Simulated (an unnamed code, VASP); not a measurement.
# One calculation of TaN, two programs

Contents of INCAR:

```
PREC = Accurate
ENCUT = 600
EDIFF = 1E-6
ISMEAR = 0
SIGMA = 0.1
LREAL = F
LASPH = T
NELM = 60
ALGO = Normal
ISIF = 3
LWAVE = F
LCHARG = F
IBRION = 2
NSW = 100
EDIFFG = -0.005
```

File KPOINTS:

```
regular mesh
0
Gamma
  16 16 16
```

The input POSCAR:

```
TaN
1.0
    0.0000000000      2.1790000000      2.1790000000
    2.1790000000      0.0000000000      2.1790000000
    2.1790000000      2.1790000000      0.0000000000
Ta N
1 1
Direct
    0.5000000000      0.5000000000      0.5000000000
    0.0000000000      0.0000000000      0.0000000000
```

Input for the unnamed code:

```yaml
crystal:
  lattice:
    - [0.0, 2.179, 2.179]
    - [2.179, 0.0, 2.179]
    - [2.179, 2.179, 0.0]
  atoms:
    - { symbol: Ta, position: [0.5, 0.5, 0.5] }
    - { symbol: "N", position: [0.0, 0.0, 0.0] }
basis:
  ecutwfc: 520.0
kpoints:
  mp_grid: { grid: [16, 16, 16] }
hamiltonian:
  xc: lda
  pseudopotentials: { kind: paw, paw: { folder: soft_1 } }
scf:
  occupations: { method: gaussian, width: 0.1 }
output:
  forces: true
  stress: true
  eigenvalues: true
  write_density: true
  write_potential: true
  elf: true
  volumetric_format: npy
relax:
  adjacent_minimum: "off"
  f_tol: 0.005
  max_steps: 80
  cell: { stress_tol: 0.05 }
```

Alike in both runs: task relaxation of cell and atoms; functional LDA; k mesh 16 × 16 × 16; occupations gaussian, width 0.1 eV; no spin polarisation.

|  | VASP | unnamed code |
| --- | --- | --- |
| version | VASP 6.6.1 | unnamed code |
| potentials or method | VASP PAW LDA potentials, release 64 (Ta_pv, N), cutoff 600 eV | scalar-relativistic, plane waves, PAW |
| valence electrons in the cell | 16 | 18 |

VASP gave:

```
gap on the k mesh at the Fermi level, each at its own relaxed structure (eV) : none
relaxed volume (Å³/atom)                                                     : 10.33
relaxed cell length with the largest relative difference (Å)                 : 3.080
```

Problem. Estimate the unnamed code's values.

Solution. gap on the k mesh at the Fermi level, each at its own relaxed structure (eV): none; relaxed volume (Å³/atom): 10.27; relaxed cell length with the largest relative difference (Å): 3.074.

LDA's correlation is that of Perdew and Zunger in VASP and of Perdew and Wang (1992) in the unnamed code. A gap of «none» marks a metal or a gap that the smearing closes. VASP's potentials hold 16 valence electrons a cell and the unnamed code's 18, so a difference there can come from the potentials and not from the codes.

Spin-orbit coupling is off throughout.

Run times:

- unnamed code: 11 s of wall time on 1 thread of an AMD EPYC 7R43 (Zen 3), started by `dft run input.yaml --threads 1 --pin off --max-ram 2048MiB --backend cpu --events-out ev --progress --plain --runs-dir out`.

Each run was timed once on a host shared with other jobs, which can slow it. The unnamed code's time covers its whole relaxation, of 4 steps. The unnamed code was a development build. These times show the scale of the cost.
